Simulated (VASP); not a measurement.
A run of VASP 6.6.1 is set up as follows.

File INCAR:

```
SYSTEM = CuSi16
  ALGO = Normal
  EDIFF = 1E-6
  ENCUT = 520
  GGA = PE
  GGA_COMPAT = .False.
  ISIF = 2
  ISMEAR = 0
  LASPH = .True.
  LCHARG = .False.
  LREAL = .False.
  LWAVE = .False.
  NBANDS = 52
  NELECT = 74.0
  NELM = 120
  PREC = Accurate
  SIGMA = 0.02
```

File KPOINTS:

```
k-points
0
Gamma
  2 2 2
  0 0 0
```

POSCAR

```
CuSi16
1.0
    0.0000000000      5.4300000000      5.4300000000
    5.4300000000      0.0000000000      5.4300000000
    5.4300000000      5.4300000000      0.0000000000
Si Cu
16 1
Direct
    0.0001043278      0.0009236648     -0.0113693370
    0.1269817680      0.1270471455      0.1094011050
    0.0035333333      0.0035047882      0.4807151013
    0.1236754144      0.1230873849      0.6156350829
   -0.0023924494      0.4993289134     -0.0061252302
    0.1127566298      0.6282785451      0.1242146409
   -0.0093368324      0.5031832413      0.4987511971
    0.1286743094      0.6317995396      0.6216503683
    0.4992341621     -0.0021345304     -0.0062641805
    0.6274602210      0.1138543278      0.1239589319
    0.5036566298     -0.0101418969      0.4985218232
    0.6318547882      0.1281488950      0.6215328729
    0.4871786372      0.4883348066      0.0293421731
    0.6250655617      0.6253134438      0.1352865562
    0.5108028545      0.5104188766      0.5108420810
    0.6229192449      0.6220859116      0.6585982505
    0.3634161142      0.3628430018      0.4343247698
```

Potentials or basis: VASP PAW PBE potentials, release 64 (Si, Cu).

Launch:

```console
$ cat potpaw_PBE.64/Si/POTCAR potpaw_PBE.64/Cu/POTCAR > POTCAR
$ mpirun -np 1 vasp_std > vasp.out
```

Predict the largest force.

0.046 eV/Å.

Forces on the atoms (eV/Å):
```
Si   0.009  0.013 -0.004
Si   0.003 -0.001  0.014
Si  -0.001  0.003  0.005
Si   0.008  0.002 -0.016
Si   0.016 -0.001  0.004
Si  -0.005  0.012  0.009
Si   0.003 -0.002 -0.003
Si   0.010 -0.005 -0.004
Si   0.000  0.016  0.000
Si   0.007  0.000  0.006
Si   0.007  0.001  0.001
Si   0.000  0.015  0.001
Si  -0.031 -0.024  0.023
Si  -0.015 -0.015 -0.013
Si  -0.010 -0.010 -0.007
Si  -0.020 -0.026  0.014
Cu   0.018  0.023 -0.028
```

Caveat: the k points lie up to 0.50 Å⁻¹ apart; the cell carries a net charge on a neutralising background, which shifts energy and pressure.

The PBE single point behind this (17 atoms in its input) took 4.3 min (wall time) on one MPI rank of Intel Xeon 8481C. The host was shared, so the time is rough.
